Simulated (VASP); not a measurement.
Wanted: the native input for a VASP 6.6.1 run.

| Item | Value |
| --- | --- |
| Task | single point |
| Functional | PBE |
| Potentials or basis | VASP PAW PBE potentials, release 64 (Mn_pv, Pt) |
| Cutoff | 500 eV |
| k mesh | 3 × 3 × 1 |
| Occupations | methfessel-paxton, width 0.016 eV |
| Spin | collinear spin, ferromagnetic start |
| Starting moments | [4.21, 0.41, 0.41] μB |
| Dipole correction | no |
| Further INCAR settings | ALGO = Normal; EDIFF = 1e-06; NBANDS = 28 |

The structure of MnPt2 lies in POSCAR:

```
MnPt2
1.0
    2.8584044518      0.0000000000      0.0000000000
   -1.4292022259      2.4754508696      0.0000000000
    0.0000000000      0.0000000000      6.5325040000
Mn Pt
1 2
Direct
    0.0000000000      0.0000000000      0.0000000000
    0.3333333333      0.6666666667      0.6837940000
    0.6666666667      0.3333333333      0.3162060000
```

The input as run:

INCAR

```
SYSTEM = MnPt2
  PREC = Accurate
  ENCUT = 500
  EDIFF = 1E-6
  ISMEAR = 1
  SIGMA = 0.016
  LREAL = .FALSE.
  LASPH = .TRUE.
  NELM = 200
  ALGO = Normal
  ISIF = 2
  LWAVE = .FALSE.
  LCHARG = .FALSE.
  ISPIN = 2
  MAGMOM = 4.21 0.41 0.41
  LORBIT = 11
  LMAXMIX = 4
  GGA = PE
  NBANDS = 28
  GGA_COMPAT = .FALSE.
```

KPOINTS

```
Automatic mesh
0
G
  3 3 1
  0 0 0
```

Potentials or basis: VASP PAW PBE potentials, release 64 (Mn_pv, Pt).

Launch:

```console
$ cat potpaw_PBE.64/Mn_pv/POTCAR potpaw_PBE.64/Pt/POTCAR > POTCAR
$ mpirun -np 1 vasp_std > vasp.out
```

Results of the run:

The pressure is -3.0 GPa and the largest force is 0.491 eV/Å. The net moment is 3.67 μB per cell and the site moments are Mn +3.48; Pt +0.01 μB. The valence electrons inside the program's atomic spheres are Mn 11.52; Pt 9.23.

Caveat: the k points lie up to 0.96 Å⁻¹ apart, too coarse for converged energies, forces and pressures.

Wall time 22 s on 1 thread of Intel Xeon 8481C, on a shared host, peak memory 0.19 GiB.
